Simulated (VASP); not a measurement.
Write the native input for VASP 6.6.1 that does the following.

```
Task                   : single point
Functional             : r2SCAN
Potentials or basis    : VASP PAW PBE potentials, release 64 (C)
Cutoff                 : 520 eV
k mesh                 : 6 × 6 × 4
Occupations            : gaussian, width 0.05 eV
Spin                   : no spin polarisation
Dipole correction      : no
Further INCAR settings : LREAL = Auto; ALGO = Normal; EDIFF = 1e-06; NBANDS = 46
```

Crystal: C.

```xyz
16
Lattice="-2.4291 2.4291 2.4291 2.4291 -2.4291 2.4291 4.8582 4.8582 0.0000" Properties=species:S:1:pos:R:3 pbc="T T T"
C    -0.7897    0.7883    0.7934
C     1.6394    3.2174    3.2225
C     1.6394    1.6363    1.6414
C     4.0551    4.1018    4.0248
C     0.7914   -0.7928    0.7934
C     3.2205    1.6363    3.2225
C     0.7914    0.7883    4.0705
C     3.2205    3.2174    1.6414
C     1.6394   -1.6408    1.6414
C     1.6394    3.2174    1.6414
C     0.7914    0.7883    0.7934
C     3.2205    3.2174    3.2225
C    -1.6377    1.6363    1.6414
C     3.2205    1.6363    1.6414
C     1.6394    1.6363    3.2225
C     4.0685    4.0654    0.7934
```

This cell differs from its parent crystal: atom 4 moved 0.06 Å.

One way to write it, as run:

POSCAR

```
C
1.0
   -2.4291088790      2.4291088790      2.4291088790
    2.4291088790     -2.4291088790      2.4291088790
    4.8582177580      4.8582177580      0.0000000000
C
16
Direct
    0.3257233395      0.0009089862     -0.0001484330
    0.8257233395      0.5009089862      0.4998515670
    0.3375405994      0.3381814062      0.3371239870
    0.8332497294      0.8236376271      0.8394989149
    0.0002681794      0.3263641463     -0.0001484330
    0.5002681794      0.8263641463      0.4998515670
    0.8375405994      0.8381814062      0.1625791470
    0.3375405994      0.3381814062      0.6625791470
    0.0002681794      0.6754538261     -0.0001484330
    0.5002681794      0.1754538261      0.4998515670
    0.1629957594      0.1636365662      0.1625791470
    0.6629957594      0.6636365662      0.6625791470
    0.6748130193      0.0009089862     -0.0001484330
    0.1748130193      0.5009089862      0.4998515670
    0.6629957594      0.6636365662      0.3371239870
    0.1629957594      0.1636365662      0.8371239870
```

INCAR.step1

```
SYSTEM = C
PREC = Accurate
ENCUT = 520
ISMEAR = 0
SIGMA = 0.05
LREAL = Auto
LASPH = .True.
NELM = 100
NBANDS = 46
GGA = PE
ALGO = Normal
EDIFF = 1E-4
LWAVE = .True.
LCHARG = .False.
```

INCAR.step2

```
SYSTEM = C
PREC = Accurate
ENCUT = 520
EDIFF = 1E-6
ISMEAR = 0
SIGMA = 0.05
LREAL = Auto
LASPH = .True.
NELM = 100
ALGO = Normal
ISIF = 2
LWAVE = .False.
LCHARG = .True.
METAGGA = R2SCAN
LMIXTAU = .True.
LELF = .True.
LVHAR = .True.
NBANDS = 46
ISTART = 1
```

KPOINTS

```
Automatic mesh
0
Gamma
  6 6 4
  0 0 0
```

Potentials or basis: VASP PAW PBE potentials, release 64 (C).

Command:

```sh
$ cat potpaw_PBE.64/C/POTCAR > POTCAR
$ cp INCAR.step1 INCAR
$ mpirun -np 1 vasp_std > vasp.out
$ cp INCAR.step2 INCAR
$ mpirun -np 1 vasp_std > vasp.out
```

It gave:

```yaml
Pressure: 0.9 GPa
Largest_force: 1.983 eV/Å
Band_gap_on_the_k_mesh: 2.92 eV
```

Caveat: the cell differs from its parent crystal (atom 4 moved 0.06 Å); the PAW data sets were made with another functional, which shifts forces and pressure a little.

It took 9.6 min on 1 thread of Intel(R) Xeon(R) 6975P-C (Granite Rapids), with other jobs on the host, peak memory 0.38 GiB.
